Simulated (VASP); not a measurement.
# Si2C3 (P-3m1) in VASP: further runs

Runs on Si2C3. Level: PBE. Tasks: relaxation of cell and atoms, single point.

Everything below comes from runs of VASP 6.6.1. Logs are shortened: lines on timing, memory, paths and dates and some standing lists are left out, and cuts for length are marked.

## (1) The cell of the first run

It takes space group P-3m1 (No. 164, trigonal). Conventional cell: a = 2.726 Å, b = 2.726 Å, c = 21.397 Å, α = 90.00°, β = 90.00°, γ = 120.00°. Within 3.5 Å of Si (site symmetry 3m) lie 9 Si at 2.66 to 2.73 Å and 3 C at 2.66 Å. Within 3.5 Å of Si (site symmetry 3m) lie 6 C at 2.66 Å and 6 Si at 2.73 Å. Within 3.5 Å of C (site symmetry 3m) lie 6 Si at 2.66 Å and 6 C at 2.73 Å. C (site symmetry 3m) has 12 C at 2.66 to 2.73 Å within 3.5 Å. C (site symmetry 3m) has 9 C at 2.66 to 2.73 Å and 3 Si at 2.66 Å within 3.5 Å.

## (2) Relaxation of cell and atoms, PBE

INCAR reads:

```
SYSTEM = Si2C3
ALGO = Normal ; EDIFF = 1E-6
EDIFFG = -0.04 ; ENCUT = 600
GGA = PE ; IBRION = 2
ISIF = 3 ; ISMEAR = 0
LASPH = .True. ; LCHARG = .False.
LREAL = .False. ; LWAVE = .False.
NELM = 100 ; NSW = 90
PREC = Accurate ; SIGMA = 0.1
```

KPOINTS reads:

```
k-points
0
Gamma
  6 6 1
  0 0 0
```

POSCAR reads:

```
Si2C3
1.0
    2.7256889300      0.0000000000      0.0000000000
   -1.3628444700      2.3605158600      0.0000000000
    0.0000000000      0.0000000000     21.3969796800
Si C
4 6
Direct
    0.3333333300      0.6666666700      0.0500000000
    0.3333333300      0.6666666700      0.2500000000
    0.6666666700      0.3333333300      0.9500000000
    0.6666666700      0.3333333300      0.7500000000
    0.3333333300      0.6666666700      0.8500000000
    0.3333333300      0.6666666700      0.4500000000
    0.3333333300      0.6666666700      0.6500000000
    0.6666666700      0.3333333300      0.1500000000
    0.6666666700      0.3333333300      0.3500000000
    0.6666666700      0.3333333300      0.5500000000
```

Potentials or basis: VASP PAW PBE potentials, release 64 (Si, C).

On the command line:

```bash
$ cat potpaw_PBE.64/Si/POTCAR potpaw_PBE.64/C/POTCAR > POTCAR
$ mpirun -np 1 vasp_std > vasp.out
```

OUTCAR:

```text
SYSTEM = Si2C3
   EDIFF = 1E-6
   EDIFFG = -0.04
   ENCUT = 600
   GGA = PE
   IBRION = 2
   ISIF = 3
   ISMEAR = 0
   LASPH = .True.
   LREAL = .False.
   NELM = 100
   NSW = 90
   PREC = Accurate

 ion  position               nearest neighbor table
   1  0.333  0.667  0.050-   3 2.66   3 2.66   3 2.66
   2  0.333  0.667  0.250-
   3  0.667  0.333  0.950-   1 2.66   1 2.66   1 2.66
   4  0.667  0.333  0.750-
   5  0.333  0.667  0.850-
   6  0.333  0.667  0.450-
   7  0.333  0.667  0.650-
   8  0.667  0.333  0.150-
   9  0.667  0.333  0.350-
  10  0.667  0.333  0.550-

  LATTYP: Found a hexagonal cell.
 ALAT       =     2.7256889300
 C/A-ratio  =     7.8501179810

  Lattice vectors:

 A1 = (   2.7256889300,   0.0000000000,   0.0000000000)
 A2 = (  -1.3628444700,   2.3605158600,   0.0000000000)
 A3 = (   0.0000000000,   0.0000000000,  21.3969796800)

Analysis of symmetry for initial positions (statically):
=====================================================================
 Subroutine PRICEL returns:
 Original cell was already a primitive cell.

 Routine SETGRP: Setting up the symmetry group for a
 hexagonal supercell.

 Subroutine GETGRP returns: Found 12 space group operations
 (whereof 12 operations were pure point group operations)
 out of a pool of 24 trial point group operations.

The static configuration has the point symmetry D_3d.

Analysis of symmetry for dynamics (positions and initial velocities):
=====================================================================
 Subroutine PRICEL returns:
 Original cell was already a primitive cell.

 Routine SETGRP: Setting up the symmetry group for a
 hexagonal supercell.

 Subroutine GETGRP returns: Found 12 space group operations
 (whereof 12 operations were pure point group operations)
 out of a pool of 24 trial point group operations.

The dynamic configuration has the point symmetry D_3d.

 Subroutine INISYM returns: Found 12 space group operations
 (whereof 12 operations are pure point group operations),
 and found     1 'primitive' translations

----------------------------------------------------------------------------------------

                                     Primitive cell

  volume of cell :     137.6689

  direct lattice vectors                    reciprocal lattice vectors
     2.725688930  0.000000000  0.000000000     0.366879723  0.211818107  0.000000000
    -1.362844470  2.360515860  0.000000000     0.000000000  0.423636213  0.000000000
     0.000000000  0.000000000 21.396979680     0.000000000  0.000000000  0.046735568

  length of vectors
     2.725688930  2.725688936 21.396979680     0.423636214  0.423636213  0.046735568

  position of ions in fractional coordinates (direct lattice)
     0.333333330  0.666666670  0.050000000
     0.333333330  0.666666670  0.250000000
     0.666666670  0.333333330  0.950000000
     0.666666670  0.333333330  0.750000000
     0.333333330  0.666666670  0.850000000
     0.333333330  0.666666670  0.450000000
     0.333333330  0.666666670  0.650000000
     0.666666670  0.333333330  0.150000000
     0.666666670  0.333333330  0.350000000
     0.666666670  0.333333330  0.550000000

  ion indices of the primitive-cell ions
   primitive index   ion index
                 1           1
                 2           2
                 3           3
                 4           4
                 5           5
                 6           6
                 7           7
                 8           8
                 9           9
                10          10

----------------------------------------------------------------------------------------

 KPOINTS: k-points

Automatic generation of k-mesh.
 Grid dimensions read from file:
 generate k-points for:    6    6    1

 Generating k-lattice:

  Cartesian coordinates                     Fractional coordinates (reciprocal lattice)
     0.061146621  0.035303018  0.000000000     0.166666667  0.000000000  0.000000000
     0.000000000  0.070606036  0.000000000     0.000000000  0.166666667  0.000000000
     0.000000000  0.000000000  0.046735568     0.000000000  0.000000000  1.000000000

  Length of vectors
     0.070606036  0.070606036  0.046735568

  Shift w.r.t. Gamma in fractional coordinates (k-lattice)
     0.000000000  0.000000000  0.000000000

 Subroutine IBZKPT returns following result:
 ===========================================

 Found      7 irreducible k-points:

 Following reciprocal coordinates:
            Coordinates               Weight
  0.000000  0.000000  0.000000      1.000000
  0.166667  0.000000  0.000000      6.000000
  0.333333 -0.000000  0.000000      6.000000
  0.500000 -0.000000  0.000000      3.000000
  0.166667  0.166667  0.000000      6.000000
  0.333333  0.166667  0.000000     12.000000
  0.333333  0.333333  0.000000      2.000000
   k-points           NKPTS =      7   k-points in BZ     NKDIM =      7   number of bands    NBANDS=     26
   number of dos      NEDOS =    301   number of ions     NIONS =     10
   total plane-waves  NPLWV = 103680
   dimension x,y,z NGX =    24 NGY =   24 NGZ =  180
   dimension x,y,z NGXF=    48 NGYF=   48 NGZF=  360
   ions per type =               4   6
   NGX,Y,Z   is equivalent  to a cutoff of  14.64, 14.64, 13.99 a.u.
   NGXF,Y,Z  is equivalent  to a cutoff of  29.28, 29.28, 27.97 a.u.
 SYSTEM =  Si2C3
   PREC   = accura    normal or accurate (medium, high low for compatibility)
   ISTART =      0    job   : 0-new  1-cont  2-samecut
   ICHARG =      2    charge: 1-file 2-atom 10-const
   ISPIN  =      1    spin polarized calculation?
   LNONCOLLINEAR =      F non collinear calculations
   LSORBIT =      F    spin-orbit coupling
   LASPH  =      T    aspherical Exc in radial PAW
   ENCUT  =  600.0 eV  44.10 Ry    6.64 a.u.   5.44  5.44 42.74*2*pi/ulx,y,z
   NELM   =    100;   NELMIN=  2; NELMDL= -5     # of ELM steps
   EDIFF  = 0.1E-05   stopping-criterion for ELM
   LREAL  =      F    real-space projection
   EDIFFG = -.4E-01   stopping-criterion for IOM
   NSW    =     90    number of steps for IOM
   IBRION =      2    ionic relax: 0-MD 1-quasi-New 2-CG
   NFREE  =      1    steps in history (QN), initial steepest desc. (CG)
   ISIF   =      3    stress and relaxation
   ISYM   =      2    0-nonsym 1-usesym 2-fastsym
   POTIM  = 0.5000    time-step for ionic-motion
   TEBEG  =    0.0;   TEEND  =   0.0 temperature during run
   PSTRESS=    0.0 pullay stress
   NELECT =      40.0000    total number of electrons
   NUPDOWN=      -1.0000    fix difference up-down
   EMIN   =  10.00;   EMAX   =-10.00  energy-range for DOS
   EFERMI =   0.00;   METHOD = LEGACY
   ISMEAR =     0;   SIGMA  =   0.10  broadening in eV -4-tet -1-fermi 0-gaus
   EFERMI_NEDOS =   21; number of points for ismear=-14 and -15
   IALGO  =     38    algorithm
   IMIX   =      4    mixing-type and parameters
     AMIX     =   0.40;   BMIX     =  1.00
     AMIX_MAG =   1.60;   BMIX_MAG =  1.00
  volume/ion in A,a.u.               =      13.77        92.90
  Fermi-wavevector in a.u.,A,eV,Ry     =   1.084300  2.049031 15.996468  1.175707
  Thomas-Fermi vector in A             =   2.220387
   LORBIT       =      0    0 simple, 1 ext, 2 COOP (PROOUT), +10 PAW based schemes
   GGA     = PE    functional components
   LHFCALC =     F    Hartree Fock is set to
   AEXX    =    0.0000 exact exchange contribution
   IVDW    =     0    specifies the selected vdW correction
   LEPSILON=     F    determine dielectric tensor
   LRPA    =     F    only Hartree local field effects (RPA)
 conjugate gradient relaxation of ions
 non-spin polarized calculation
 Gauss-broadening in eV      SIGMA  =   0.10
  energy-cutoff  :      600.00
  volume of cell :      137.67
 maximum number of plane-waves:      4681
 NGX is ok and might be reduce to    24

--------------------------------------- Ionic step        1  -------------------------------------------

 number of electron      39.9999999 magnetization

 Free energy of the ion-electron system (eV)
  ---------------------------------------------------
  ext. energy  EPLUGINS =         0.00000000
  ---------------------------------------------------
  free energy    TOTEN  =       -43.94972500 eV

  energy without entropy =      -43.91039873  energy(sigma->0) =      -43.93006187

------------------------ aborting loop because EDIFF is reached ----------------------------------------

  FORCE on cell =-STRESS in cart. coord.  units (eV):
  Direction    XX          YY          ZZ          XY          YZ          ZX
  --------------------------------------------------------------------------------------
  -------------------------------------------------------------------------------------
  Total      -15.2895552    -15.2895552    -23.5546958      0.0000000      0.0000000      0.0000000
  in kB     -177.9384263   -177.9384269   -274.1273669      0.0000004      0.0000000      0.0000000
  external PRESSURE =    -210.0014067 kB  Pullay stress =       0.0000000 kB
[... 113 lines left out ...]
  FREE ENERGIE OF THE ION-ELECTRON SYSTEM (eV)
  ---------------------------------------------------
  free  energy   TOTEN  =       -49.0201262994 eV

  energy  without entropy=      -49.0050569044  energy(sigma->0) =      -49.01259160

 E-fermi :  10.7469     XC(G=0): -12.0661

 val. band max:       10.7148901534   @ k =   0.3333   0.1667   0.0000
 cond. band min:      10.7501468644   @ k =   0.3333   0.3333   0.0000
 fundamental gap:      0.0352567110
 Fermi energy:        10.7469139707

 k-point     1 :       0.0000    0.0000    0.0000
  band No.  band energies     occupation
      1     -10.3571      2.00000
      2     -10.2254      2.00000
      3      -6.3615      2.00000
      4      -5.7720      2.00000
      5      -4.4371      2.00000
      6      -2.5991      2.00000
[... 192 lines left out ...]
     25      10.7501      0.96353
     26      11.2551      0.00000

 E-fermi :   5.9399     XC(G=0): -10.0075

 val. band max:        5.8699653382   @ k =   0.1667   0.0000   0.0000
 cond. band min:       6.1529723263   @ k =   0.3333   0.3333   0.0000
 fundamental gap:      0.2830069880
 Fermi energy:         5.9398669639

 k-point     1 :       0.0000    0.0000    0.0000
  band No.  band energies     occupation
      1     -12.2180      2.00000
      2     -12.1276      2.00000
      3     -12.0758      2.00000
      4     -12.0723      2.00000
      5      -6.6330      2.00000
      6      -6.5984      2.00000
[... 192 lines left out ...]
     25       7.9309      0.00000
     26       8.0848      0.00000

[... ionic steps 4 to 62 ...]

--------------------------------------- Ionic step       63  -------------------------------------------

 number of electron      39.9999999 magnetization

------------------------ aborting loop because EDIFF is reached ----------------------------------------
[... 83 lines left out ...]
--------------------------------------- Ionic step       65  -------------------------------------------

 number of electron      39.9999999 magnetization

 Free energy of the ion-electron system (eV)
  ---------------------------------------------------
  ext. energy  EPLUGINS =         0.00000000
  ---------------------------------------------------
  free energy    TOTEN  =       -70.03475420 eV

  energy without entropy =      -70.02265840  energy(sigma->0) =      -70.02870630

 E-fermi :   5.6515     XC(G=0):  -9.7991

 val. band max:        5.5830140252   @ k =   0.1667   0.0000   0.0000
 cond. band min:       5.8475715220   @ k =   0.3333   0.3333   0.0000
 fundamental gap:      0.2645574968
 Fermi energy:         5.6515170980

 k-point     1 :       0.0000    0.0000    0.0000
  band No.  band energies     occupation
      1     -12.4928      2.00000
      2     -12.4198      2.00000
      3     -12.3694      2.00000
      4     -12.3672      2.00000
      5      -6.9603      2.00000
      6      -6.9360      2.00000
[... 229 lines left out ...]
  FREE ENERGIE OF THE ION-ELECTRON SYSTEM (eV)
  ---------------------------------------------------
  free  energy   TOTEN  =       -70.0347542013 eV

  energy  without entropy=      -70.0226583963  energy(sigma->0) =      -70.02870630

 reached required accuracy - stopping structural energy minimisation
```

Wall time 31 min (1 thread of Intel Xeon Platinum 8488C (Sapphire Rapids), shared host); peak memory 0.33 GiB.

Results:

- Free energy: -70.0348 eV
- Relaxed volume: 12.58 Å³/atom
- Relaxed cell: a = 2.617 Å, b = 2.617 Å, c = 21.210 Å, α = 90.00°, β = 90.00°, γ = 120.00°
- Space group after relaxing (to 0.1 Å): P-3m1 (No. 164)
- Pressure after relaxing: -0.1 GPa
- Largest force after relaxing: 0.029 eV/Å
- Band gap on the k mesh: zero (bands 20 and 21 overlap by 1.11 eV)

Forces on the atoms (eV/Å):
```
Si   0.000  0.000  0.015
Si   0.000  0.000 -0.018
Si   0.000  0.000 -0.015
Si   0.000  0.000  0.018
C    0.000  0.000  0.019
C    0.000  0.000  0.029
C    0.000  0.000  0.010
C    0.000  0.000 -0.019
C    0.000  0.000 -0.010
C    0.000  0.000 -0.029
```

Final structure:
```
Si C
1.0
     2.61742    0.00000    0.00000
    -1.30871    2.26675    0.00000
     0.00000    0.00000   21.21011
Si C
4 6
Direct
  0.33333 0.66667 0.10561
  0.33333 0.66667 0.22335
  0.66667 0.33333 0.89439
  0.66667 0.33333 0.77665
  0.33333 0.66667 0.83542
  0.33333 0.66667 0.41257
  0.33333 0.66667 0.58736
  0.66667 0.33333 0.16458
  0.66667 0.33333 0.41264
  0.66667 0.33333 0.58743
```

Levels at points of the mesh, in eV from the Fermi level:
| k point | band 18 | band 19 | band 20 | band 21 | band 22 | band 23 |
| --- | --- | --- | --- | --- | --- | --- |
| (0.00, 0.00, 0.00) | 0.87 | 0.87 | 0.87 | 3.36 | 4.79 | 5.16 |
| (0.50, 0.00, 0.00) | -1.82 | -0.89 | -0.84 | -0.24 | -0.23 | 1.34 |

Caveat: the k points lie up to 0.46 Å⁻¹ apart in the final cell, too coarse for converged energies and pressures of a metal.

## (3) Single point, PBE, collinear spin

This run uses another cell than the first one, of 12.83 Å³/atom.

INCAR reads:

```
SYSTEM = Si2C3
PREC = Accurate
ENCUT = 520
EDIFF = 1E-6
ISMEAR = 0
SIGMA = 0.1
LREAL = .False.
LASPH = .True.
NELM = 150
ALGO = Normal
ISIF = 2
LWAVE = .False.
LCHARG = .False.
ISPIN = 2
MAGMOM = 0 0 0 0 1 1 1 1 1 1
LORBIT = 11
GGA = PE
NBANDS = 35
```

KPOINTS reads:

```
Automatic mesh
0
Gamma
  6 6 1
  0 0 0
```

POSCAR reads:

```
Si2C3
1.0
    2.6621803560      0.0000000000      0.0000000000
   -1.3310901780      2.3055158178      0.0000000000
    0.0000000000      0.0000000000     20.9089838672
Si C
4 6
Direct
    0.3333333333      0.6666666667      0.0514018211
    0.3333333333      0.6666666667      0.1673094730
    0.6666666667      0.3333333333      0.9485981789
    0.6666666667      0.3333333333      0.8326905270
    0.3333333333      0.6666666667      0.8953030041
    0.3333333333      0.6666666667      0.4095404296
    0.3333333333      0.6666666667      0.5904860162
    0.6666666667      0.3333333333      0.1046969959
    0.6666666667      0.3333333333      0.4095139838
    0.6666666667      0.3333333333      0.5904595704
```

Potentials or basis: VASP PAW PBE potentials, release 64 (Si, C).

On the command line:

```bash
$ cat potpaw_PBE.64/Si/POTCAR potpaw_PBE.64/C/POTCAR > POTCAR
$ mpirun -np 1 vasp_std > vasp.out
```

OUTCAR:

```text
SYSTEM = Si2C3
   PREC = Accurate
   ENCUT = 520
   EDIFF = 1E-6
   ISMEAR = 0
   LREAL = .False.
   LASPH = .True.
   NELM = 150
   ISIF = 2
   ISPIN = 2
   LORBIT = 11
   GGA = PE

 ion  position               nearest neighbor table
   1  0.333  0.667  0.051-   8 1.90   8 1.90   8 1.90   2 2.42   3 2.64   3 2.64   3 2.64
   2  0.333  0.667  0.167-   8 2.02   8 2.02   8 2.02   1 2.42
   3  0.667  0.333  0.949-   5 1.90   5 1.90   5 1.90   4 2.42   1 2.64   1 2.64   1 2.64
   4  0.667  0.333  0.833-   5 2.02   5 2.02   5 2.02   3 2.42
   5  0.333  0.667  0.895-   3 1.90   3 1.90   3 1.90   4 2.02   4 2.02   4 2.02
   6  0.333  0.667  0.410-   9 1.54   9 1.54   9 1.54
   7  0.333  0.667  0.590-  10 1.54  10 1.54  10 1.54
   8  0.667  0.333  0.105-   1 1.90   1 1.90   1 1.90   2 2.02   2 2.02   2 2.02
   9  0.667  0.333  0.410-   6 1.54   6 1.54   6 1.54
  10  0.667  0.333  0.590-   7 1.54   7 1.54   7 1.54

  LATTYP: Found a hexagonal cell.
 ALAT       =     2.6621803560
[... 729 lines left out ...]
 -----------------------------------------------------------------------------------
    total drift:                                0.000000     -0.000000     -0.000000

  FREE ENERGIE OF THE ION-ELECTRON SYSTEM (eV)
  ---------------------------------------------------
  free  energy   TOTEN  =       -69.6636210854 eV

  energy  without entropy=      -69.6447199162  energy(sigma->0) =      -69.65417050

 total charge

# of ion       s       p       d       tot
------------------------------------------
    1        0.741   0.922   0.000   1.663
    2        0.813   0.776   0.000   1.589
    3        0.741   0.922   0.000   1.663
    4        0.813   0.776   0.000   1.589
    5        0.867   1.736   0.000   2.603
    6        0.819   1.579   0.000   2.398
    7        0.819   1.579   0.000   2.398
    8        0.867   1.736   0.000   2.603
    9        0.819   1.579   0.000   2.398
   10        0.819   1.579   0.000   2.398
--------------------------------------------------
tot          8.119  13.182   0.000  21.301

 magnetization (x)

# of ion       s       p       d       tot
------------------------------------------
    1        0.000   0.000   0.000   0.000
    2        0.000   0.000   0.000   0.000
    3        0.000   0.000   0.000   0.000
    4        0.000   0.000   0.000   0.000
    5        0.000  -0.000   0.000   0.000
    6        0.000   0.000   0.000   0.000
    7       -0.000  -0.000   0.000  -0.000
    8        0.000  -0.000   0.000   0.000
    9       -0.000  -0.000   0.000  -0.000
   10        0.000   0.000   0.000   0.000
--------------------------------------------------
tot          0.000   0.000   0.000   0.000
```

OSZICAR:

```text
N       E                     dE             d eps       ncg     rms          rms(c)
DAV:   1     0.137319868729E+03    0.13732E+03   -0.17622E+04   988   0.100E+03
DAV:   2    -0.601087270030E+02   -0.19743E+03   -0.18591E+03  1310   0.205E+02
DAV:   3    -0.729738561600E+02   -0.12865E+02   -0.12705E+02  1240   0.483E+01
[... 18 lines left out ...]
DAV:  22    -0.696635439773E+02   -0.43358E-04   -0.55215E-05  1180   0.344E-02    0.275E-02
DAV:  23    -0.696635932651E+02   -0.49288E-04   -0.56636E-05  1205   0.328E-02    0.147E-02
DAV:  24    -0.696636177799E+02   -0.24515E-04   -0.23533E-05  1124   0.235E-02    0.830E-03
DAV:  25    -0.696636202188E+02   -0.24389E-05   -0.90603E-06  1064   0.138E-02    0.310E-03
DAV:  26    -0.696636210854E+02   -0.86660E-06   -0.14994E-06  1020   0.601E-03
   1 F= -.69663621E+02 E0= -.69654171E+02  d E =-.189012E-01  mag=     0.0003
```

Wall time 2 min (1 thread of Intel Xeon Platinum 8488C (Sapphire Rapids), shared host); peak memory 0.29 GiB.

Results:

```yaml
Free_energy: -69.6636 eV
Pressure: -0.1 GPa
Largest_force: 0.052 eV/Å
Band_gap_on_the_k_mesh: zero (filled and empty bands overlap)
Net_moment: 0.00 μB per cell
Valence_electrons_inside_the_program's_atomic_spheres: Si 1.66, 1.59 (each value once); C 2.60, 2.40 (each value once)
```

Forces in eV/Å, atoms in the order of the input:
```
Si   0.000  0.000  0.052
Si   0.000  0.000 -0.049
Si   0.000  0.000 -0.052
Si   0.000  0.000  0.049
C    0.000  0.000  0.002
C    0.000  0.000 -0.009
C    0.000  0.000 -0.008
C    0.000  0.000 -0.002
C    0.000  0.000  0.008
C    0.000  0.000  0.009
```

Caveat: the k points lie up to 0.45 Å⁻¹ apart, too coarse for converged energies and pressures of a metal.

(Continued in part 2 of 2.)

The gap in the log of VASP goes by the Fermi energy; the results here count the filled bands.